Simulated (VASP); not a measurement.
A run of VASP 6.6.1 is set up as follows.

File POSCAR:

```
HgTe
1.0
    4.6750302594      0.0000000000      0.0000000000
   -2.3375151297      4.0486949681      0.0000000000
    0.0000000000      0.0000000000     10.3860677161
Hg Te
3 3
Direct
    0.3089662297      0.3089662297      0.0000000000
    0.0000000000      0.6910337703      0.6666666667
    0.6910337703      0.0000000000      0.3333333333
    0.4889075372      0.4889075372      0.5000000000
    0.0000000000      0.5110924628      0.1666666667
    0.5110924628      0.0000000000      0.8333333333
```

The input INCAR.step1:

```
SYSTEM = HgTe
  ALGO = Normal
  EDIFF = 1E-4
  ENCUT = 520
  GGA = PE
  ISMEAR = 0
  LASPH = .TRUE.
  LCHARG = .FALSE.
  LREAL = .FALSE.
  LWAVE = .TRUE.
  NBANDS = 36
  NELM = 80
  PREC = Accurate
  SIGMA = 0.02
```

File INCAR.step2:

```
SYSTEM = HgTe
  ALGO = Normal
  EDIFF = 1E-6
  ENCUT = 520
  ISIF = 2
  ISMEAR = 0
  ISTART = 1
  LASPH = .TRUE.
  LCHARG = .TRUE.
  LELF = .TRUE.
  LMIXTAU = .TRUE.
  LREAL = .FALSE.
  LVHAR = .TRUE.
  LWAVE = .FALSE.
  METAGGA = R2SCAN
  NBANDS = 36
  NELM = 80
  PREC = Accurate
  SIGMA = 0.02
```

The input KPOINTS:

```
k-points
0
G
  6 6 4
  0 0 0
```

Potentials or basis: VASP PAW PBE potentials, release 64 (Hg, Te).

Launch:

```console
$ cat potpaw_PBE.64/Hg/POTCAR potpaw_PBE.64/Te/POTCAR > POTCAR
$ cp INCAR.step1 INCAR
$ mpirun -np 1 vasp_std > vasp.out
$ cp INCAR.step2 INCAR
$ mpirun -np 1 vasp_std > vasp.out
```

Task: Predict the band gap on the k mesh.

Result: 0.94 eV (least direct gap 1.11 eV).

Task: Predict the largest force.

Result: 0.037 eV/Å.

Forces on the atoms (eV/Å):
```
Hg   0.003  0.005  0.000
Hg   0.003 -0.005  0.000
Hg  -0.006  0.000  0.000
Te  -0.018 -0.032  0.000
Te  -0.018  0.032  0.000
Te   0.037  0.000  0.000
```

Caveat: the PAW data sets were made with another functional, which shifts forces and pressure a little; spin-orbit coupling is left out, which moves the levels of the heavy elements. A k mesh can miss the band edges.

The r2SCAN single point behind this (6 atoms in its input) took 6.1 min of wall time on one MPI rank of Intel Xeon 6975P-C (Granite Rapids). The host was shared, so the time is rough.
